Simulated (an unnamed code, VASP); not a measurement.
## Mn in VASP and in the unnamed code

Contents of INCAR:

```
SYSTEM = Mn
  ALGO = Normal
  EDIFF = 1E-8
  ENCUT = 520
  GGA = PE
  ISIF = 2
  ISMEAR = -1
  ISPIN = 2
  LASPH = .TRUE.
  LCHARG = .FALSE.
  LEFG = .TRUE.
  LMAXMIX = 4
  LORBIT = 11
  LREAL = .FALSE.
  LWAVE = .FALSE.
  MAGMOM = 4
  NBANDS = 16
  NELM = 150
  PREC = Accurate
  SIGMA = 0.03
```

KPOINTS

```
k-points
0
G
  19 19 19
  0 0 0
```

The input POSCAR:

```
Mn
1.0
   -1.5657585877      1.5657585877      1.5657585877
    1.5657585877     -1.5657585877      1.5657585877
    1.5657585877      1.5657585877     -1.5657585877
Mn
1
Direct
    0.0000000000      0.0000000000      0.0000000000
```

Input for the unnamed code:

```yaml
crystal:
  lattice:
    - [-1.5657585877, 1.5657585877, 1.5657585877]
    - [1.5657585877, -1.5657585877, 1.5657585877]
    - [1.5657585877, 1.5657585877, -1.5657585877]
  atoms:
    - { symbol: Mn, position: [0.0, 0.0, 0.0], spin: 4.0 }
magnetization:
  spin_polarized: true
kpoints:
  mp_grid: { grid: [19, 19, 19] }
scf:
  occupations: { method: fermi_dirac, width: 0.03 }
hamiltonian:
  xc: pbe
  pseudopotentials: { kind: all_electron, datasets: crystal }
output:
  forces: true
  stress: true
  eigenvalues: true
  efg: { contact_densities: true }
```

Change from the starting cell: volume scaled by 1.05, crystal datasets.

Alike in both runs: task electric field gradients; functional PBE; k mesh 19 × 19 × 19; occupations fermi-dirac, width 0.03 eV; collinear spin.

```csv
,VASP,unnamed code
version,VASP 6.6.1,unnamed code
potentials or method,"VASP PAW PBE potentials, release 64 (Mn_pv), cutoff 520 eV","all-electron PAW with datasets made for the crystal, scalar-relativistic"
```

The unnamed code gave:

- pressure (GPa): -4.1
- net moment per atom (μB): 3.57
- size of the moment on the site where the two differ most (μB): 3.48

Q: What did VASP give for the same quantities?

A: Pressure (GPa): -3.9; net moment per atom (μB): 3.58; size of the moment on the site where the two differ most (μB): 3.47.

Site moments also hang on the region over which each program counts them. The unnamed code ran all-electron here, and VASP with PAW potentials.
